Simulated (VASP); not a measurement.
# Ni (P6_3/mmc) in VASP: a series of runs, part 2 of 2

VASP 6.6.1. Earlier steps stand in the parts before.

### Step 3. Relaxation of cell and atoms, PBE, collinear spin, ferromagnetic start

File INCAR:

```
SYSTEM = Ni
  PREC = Accurate
  ENCUT = 600
  EDIFF = 1E-6
  ISMEAR = 0
  SIGMA = 0.1
  LREAL = .False.
  LASPH = .True.
  NELM = 150
  ALGO = Normal
  ISIF = 3
  LWAVE = .False.
  LCHARG = .False.
  ISPIN = 2
  MAGMOM = 0.83 0.83 0.83 0.83
  LORBIT = 11
  LMAXMIX = 4
  GGA = PE
  IBRION = 2
  NSW = 90
  EDIFFG = -0.04
```

File KPOINTS:

```
Automatic mesh
0
Gamma
  6 6 4
  0 0 0
```

File POSCAR:

```
Ni
1.0
    3.1134122001      0.0000000000      0.0000000000
   -1.5567061001      2.6962940578      0.0000000000
    0.0000000000      0.0000000000      5.1371301302
Ni
4
Direct
    0.3333333333      0.6666666667      0.4375000000
    0.6666666667      0.3333333333      0.9375000000
    0.6666666667      0.3333333333      0.5625000000
    0.3333333333      0.6666666667      0.0625000000
```

Potentials or basis: VASP PAW PBE potentials, release 64 (Ni).

Run with:

```
$ cat potpaw_PBE.64/Ni/POTCAR > POTCAR
$ mpirun -np 1 vasp_std > vasp.out
```

OUTCAR:

```text
SYSTEM = Ni
   PREC = Accurate
   ENCUT = 600
   EDIFF = 1E-6
   ISMEAR = 0
   LREAL = .False.
   LASPH = .True.
   NELM = 150
   ISIF = 3
   ISPIN = 2
   LORBIT = 11
   GGA = PE
   IBRION = 2
   NSW = 90
   EDIFFG = -0.04

 ion  position               nearest neighbor table
   1  0.333  0.667  0.438-   3 1.91   3 1.91   3 1.91   4 1.93
   2  0.667  0.333  0.938-   4 1.91   4 1.91   4 1.91   3 1.93
   3  0.667  0.333  0.562-   1 1.91   1 1.91   1 1.91   2 1.93
   4  0.333  0.667  0.062-   2 1.91   2 1.91   2 1.91   1 1.93

  LATTYP: Found a hexagonal cell.
 ALAT       =     3.1134122001
 C/A-ratio  =     1.6500000000

  Lattice vectors:

 A1 = (   3.1134122001,   0.0000000000,   0.0000000000)
 A2 = (  -1.5567061001,   2.6962940578,   0.0000000000)
 A3 = (   0.0000000000,   0.0000000000,   5.1371301302)

Analysis of symmetry for initial positions (statically):
=====================================================================
 Subroutine PRICEL returns:
 Original cell was already a primitive cell.

 Routine SETGRP: Setting up the symmetry group for a
 hexagonal supercell.

 Subroutine GETGRP returns: Found 24 space group operations
 (whereof 12 operations were pure point group operations)
 out of a pool of 24 trial point group operations.

The static configuration has the point symmetry D_3d.
 The point group associated with its full space group is D_6h.

[... 179 lines left out ...]

 E-fermi :  10.0212     XC(G=0): -12.9963

 val. band max:       10.0165678826   @ k =   0.1667   0.1667   0.2500
 cond. band min:      10.0526356934   @ k =   0.3333   0.3333   0.0000
 fundamental gap:      0.0360678109
 Fermi energy:        10.0212138366
[... 3793 lines left out ...]
     25       6.0019      0.00000
     26       6.0019      0.00000

[... ionic steps 4 to 40 ...]

--------------------------------------- Ionic step       41  -------------------------------------------

 number of electron      39.9999968 magnetization      -2.5909123

------------------------ aborting loop because EDIFF is reached ----------------------------------------
[... 71 lines left out ...]
--------------------------------------- Ionic step       43  -------------------------------------------

 number of electron      39.9999966 magnetization      -2.5909552

 Free energy of the ion-electron system (eV)
  ---------------------------------------------------
  ext. energy  EPLUGINS =         0.00000000
  ---------------------------------------------------
  free energy    TOTEN  =       -18.10186264 eV

  energy without entropy =      -18.06560455  energy(sigma->0) =      -18.08373359

 E-fermi :   5.3717     XC(G=0): -11.0718

 val. band max:        5.3596209534   @ k =   0.3333   0.1667   0.0000
 cond. band min:       5.3874036632   @ k =   0.1667   0.0000   0.2500
 fundamental gap:      0.0277827098
 Fermi energy:         5.3717314362
[... 1252 lines left out ...]
  FREE ENERGIE OF THE ION-ELECTRON SYSTEM (eV)
  ---------------------------------------------------
  free  energy   TOTEN  =       -18.1018626408 eV

  energy  without entropy=      -18.0656045476  energy(sigma->0) =      -18.08373359

 reached required accuracy - stopping structural energy minimisation

 total charge

# of ion       s       p       d       tot
------------------------------------------
    1        0.530   0.368   8.339   9.237
    2        0.530   0.368   8.339   9.237
    3        0.530   0.368   8.339   9.237
    4        0.530   0.368   8.339   9.237
--------------------------------------------------
tot          2.122   1.471  33.356  36.949

 magnetization (x)

# of ion       s       p       d       tot
------------------------------------------
    1        0.002   0.010  -0.669  -0.656
    2        0.002   0.010  -0.669  -0.656
    3        0.002   0.010  -0.669  -0.656
    4        0.002   0.010  -0.669  -0.656
--------------------------------------------------
tot          0.009   0.042  -2.675  -2.624
```

CONTCAR:

```text
Ni
   1.00000000000000
     3.8989745974085328   -0.0000000000142395   -0.0000000000000000
    -1.9494872987792142    3.3766110501795930   -0.0000000000000000
     0.0000000000000000    0.0000000000000000    4.6199803955087111
  Ni
     4
Direct
     0.3333333332999970    0.6666666667000030    0.4999809046472177
     0.6666666667000030    0.3333333332999970    0.9999809046472176
     0.6666666667000030    0.3333333332999970    0.5000190953527825
     0.3333333332999970    0.6666666667000030    0.0000190953527823

  0.00000000E+00  0.00000000E+00  0.00000000E+00
  0.00000000E+00  0.00000000E+00  0.00000000E+00
  0.00000000E+00  0.00000000E+00  0.00000000E+00
  0.00000000E+00  0.00000000E+00  0.00000000E+00
```

Wall time 17 min (1 thread of Intel Xeon 6975P-C (Granite Rapids), shared host); peak memory 0.22 GiB.

Results:

* Free energy: -18.1019 eV
* Relaxed volume: 15.21 Å³/atom
* Relaxed cell: a = 3.899 Å, b = 3.899 Å, c = 4.620 Å, α = 90.00°, β = 90.00°, γ = 120.00°
* Space group after relaxing (to 0.1 Å): P6/mmm (No. 191)
* Energy gained by relaxing: 1514.4 meV/atom
* Ionic steps: 43
* Pressure after relaxing: 0.0 GPa
* Net moment: -2.59 μB per cell
* Site moments: Ni -0.66 μB
* Valence electrons inside the program's atomic spheres: Ni 9.24

The path:
```csv
step,energy change (eV),largest force (eV/Å),pressure (GPa),volume (Å³)
1,0.0000,0.2097,103.60,43.12
3,-5.0743,0.1250,-1.28,67.37
5,-5.0784,0.1253,0.16,66.27
7,-5.0800,0.0111,0.17,66.30
9,-5.0884,0.0337,-0.62,66.80
11,-5.1481,0.0954,-3.96,68.95
13,-5.3032,0.2499,-12.11,75.27
15,-5.3125,0.4830,-10.67,73.18
17,-5.3051,0.4789,-10.45,73.01
19,-5.3057,0.4793,-10.51,73.05
21,-5.3079,0.4784,-10.66,73.20
23,-5.3126,0.4694,-11.43,73.82
25,-5.3245,0.4721,-11.40,73.73
27,-5.3777,0.4826,-11.35,73.33
29,-5.5611,0.4659,-10.56,71.69
31,-5.6201,0.3866,-9.53,70.68
33,-5.6916,0.2659,-8.30,69.32
35,-6.0438,0.1705,-0.90,61.61
37,-6.0513,0.1546,0.74,60.53
39,-6.0568,0.0520,-0.17,60.92
41,-6.0569,0.0610,-0.08,60.88
43,-6.0576,0.0014,0.03,60.82
```

Final structure:
```cif
data_structure
_symmetry_space_group_name_H-M 'P 1'
_symmetry_Int_Tables_number 1
_cell_length_a 3.8990
_cell_length_b 3.8990
_cell_length_c 4.6200
_cell_angle_alpha 90.000
_cell_angle_beta 90.000
_cell_angle_gamma 120.000
_cell_volume 60.82
loop_
_atom_site_label
_atom_site_type_symbol
_atom_site_fract_x
_atom_site_fract_y
_atom_site_fract_z
_atom_site_occupancy
Ni1 Ni 0.33333 0.66667 0.49998 1
Ni2 Ni 0.66667 0.33333 0.99998 1
Ni3 Ni 0.66667 0.33333 0.50002 1
Ni4 Ni 0.33333 0.66667 0.00002 1
```

Levels at points of the mesh, in eV from the Fermi level:
Spin up:
| k point | band 16 | band 17 | band 18 | band 19 | band 20 | band 21 |
| --- | --- | --- | --- | --- | --- | --- |
| (0.00, 0.00, 0.00) | -1.03 | -0.55 | -0.55 | -0.14 | 0.23 | 0.23 |
| (0.50, 0.00, 0.00) | -0.14 | 0.04 | 0.09 | 0.14 | 0.32 | 0.59 |
| (0.00, 0.00, 0.50) | -1.28 | -0.89 | -0.89 | -0.38 | -0.38 | -0.38 |
| (0.50, 0.00, 0.50) | -0.39 | -0.32 | -0.32 | 0.04 | 0.04 | 0.63 |
Spin down:
```csv
k point,band 19,band 20,band 21,band 22,band 23,band 24,band 25,band 26
"(0.00, 0.00, 0.00)",-0.57,-0.57,-0.11,0.28,3.93,5.88,5.88,9.47
"(0.50, 0.00, 0.00)",-0.48,-0.48,-0.13,-0.03,2.53,3.32,5.10,6.03
"(0.00, 0.00, 0.50)",-1.14,-1.14,-1.14,-1.14,8.32,8.32,8.32,8.32
"(0.50, 0.00, 0.50)",-0.68,-0.68,0.29,0.29,0.38,0.38,5.25,5.25
```

Caveat: the k points lie up to 0.34 Å⁻¹ apart in the final cell; the volume moved by over 15 % at a fixed basis, so the end points are rough.
